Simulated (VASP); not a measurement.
Input of a VASP 6.6.1 run:

INCAR

```
SYSTEM = Zr2Au
  PREC = Accurate
  ENCUT = 520
  EDIFF = 1E-6
  ISMEAR = 0
  SIGMA = 0.1
  LREAL = .False.
  LASPH = .True.
  NELM = 100
  ALGO = Fast
  ISIF = 2
  LWAVE = .False.
  LCHARG = .False.
  GGA = PE
  NBANDS = 44
```

File KPOINTS:

```
regular mesh
0
Gamma
  10 10 4
  0 0 0
```

POSCAR

```
Zr2Au
1.0
    3.2092832001      0.0000000000      0.0000000000
    0.0000000000      3.2092832001      0.0000000000
    0.0000000000      0.0000000000     11.8951991049
Zr Au
4 2
Direct
    0.0000000000      0.0000000000      0.3394579125
    0.5000000000      0.5000000000      0.1605420875
    0.5000000000      0.5000000000      0.8394579125
    0.0000000000      0.0000000000      0.6605420875
    0.0000000000      0.0000000000      0.0000000000
    0.5000000000      0.5000000000      0.5000000000
```

Potentials or basis: VASP PAW PBE potentials, release 64 (Zr_sv, Au).

The run is started by

```console
$ cat potpaw_PBE.64/Zr_sv/POTCAR potpaw_PBE.64/Au/POTCAR > POTCAR
$ mpirun -np 1 vasp_std > vasp.out
```

Task: What does it give for the largest force?

Result: 0.012 eV/Å.

Task: What does it give for the pressure?

Result: 5.4 GPa.

Forces in eV/Å, atoms in the order of the input:
```
Zr   0.000  0.000 -0.012
Zr   0.000  0.000  0.012
Zr   0.000  0.000 -0.012
Zr   0.000  0.000  0.012
Au   0.000  0.000  0.000
Au   0.000  0.000  0.000
```

Caveat: the cell differs from its parent crystal (biaxial strain in the a-b plane: -3.0 %); the cell stands under pressure.

Run time: the PBE single point behind this (6 atoms in its input) took 7.6 min of wall time on one MPI rank of Intel Xeon Platinum 8488C (Sapphire Rapids). The host was shared with other jobs.
